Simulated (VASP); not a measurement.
Wanted: the native input for a VASP 6.6.1 run.

- Task: relaxation of cell and atoms
- Functional: PBE
- Potentials or basis: VASP PAW PBE potentials, release 64 (Al, Ga_d, N)
- Cutoff: 600 eV
- k mesh: 6 × 6 × 2
- Occupations: gaussian, width 0.1 eV
- Spin: no spin polarisation
- Dipole correction: no
- Further INCAR settings: ALGO = Normal; EDIFF = 1e-06; IBRION = 2; EDIFFG = -0.04; NSW = 90; ISIF = 3

The structure of Al3GaN4 lies in POSCAR:

```
Al3GaN4
1.0
    3.3522266300      0.0000000000      0.0000000000
    0.0000000000      3.3522266300      0.0000000000
    0.0000000000      0.0000000000      9.4815287300
Al Ga N
3 1 4
Direct
    0.0000000000      0.0000000000      0.2500000000
    0.5000000000      0.5000000000      0.5000000000
    0.0000000000      0.0000000000      0.7500000000
    0.5000000000      0.5000000000      0.0000000000
    0.0000000000      0.0000000000      0.0000000000
    0.5000000000      0.5000000000      0.2500000000
    0.0000000000      0.0000000000      0.5000000000
    0.5000000000      0.5000000000      0.7500000000
```

One way to write it, as run:

INCAR

```
PREC     = Accurate       # precision mode
ENCUT    = 600            # plane-wave cutoff, eV
EDIFF    = 1E-6           # SCF threshold, eV
ISMEAR   = 0              # smearing method
SIGMA    = 0.1            # smearing width, eV
LREAL    = F              # projectors in reciprocal space
LASPH    = T              # aspherical terms in the spheres
NELM     = 80             # most SCF steps
ALGO     = Normal         # electronic algorithm
ISIF     = 3              # what is computed and relaxed
LWAVE    = F              # write WAVECAR
LCHARG   = F              # write CHGCAR
GGA      = PE             # functional
IBRION   = 2              # ionic algorithm
NSW      = 90             # ionic steps
EDIFFG   = -0.04          # ionic threshold
```

KPOINTS

```
regular mesh
0
Gamma
  6 6 2
```

Potentials or basis: VASP PAW PBE potentials, release 64 (Al, Ga_d, N).

Launch:

```sh
$ cat potpaw_PBE.64/Al/POTCAR potpaw_PBE.64/Ga_d/POTCAR potpaw_PBE.64/N/POTCAR > POTCAR
$ mpirun -np 1 vasp_std > vasp.out
```

It gave:

| Property | Result |
| --- | --- |
| Relaxed volume | 8.78 Å³/atom |
| Relaxed cell | a = 2.916 Å, b = 2.916 Å, c = 8.256 Å, α = 90.00°, β = 90.00°, γ = 90.00° |
| Space group after relaxing (to 0.05 Å) | P4/mmm (No. 123) |
| Energy gained by relaxing | 853.1 meV/atom |
| Ionic steps | 9 |
| Pressure after relaxing | -0.2 GPa |
| Largest force after relaxing | 0.035 eV/Å |
| Band gap on the k mesh | 2.31 eV, indirect (least direct gap 2.87 eV) |

Caveat: the volume moved by over 15 % at a fixed basis, so the end points are rough.

Wall time 4.9 min on 1 thread of Intel(R) Xeon(R) Platinum 8559C (Emerald Rapids) (shared host), peak memory 0.28 GiB.
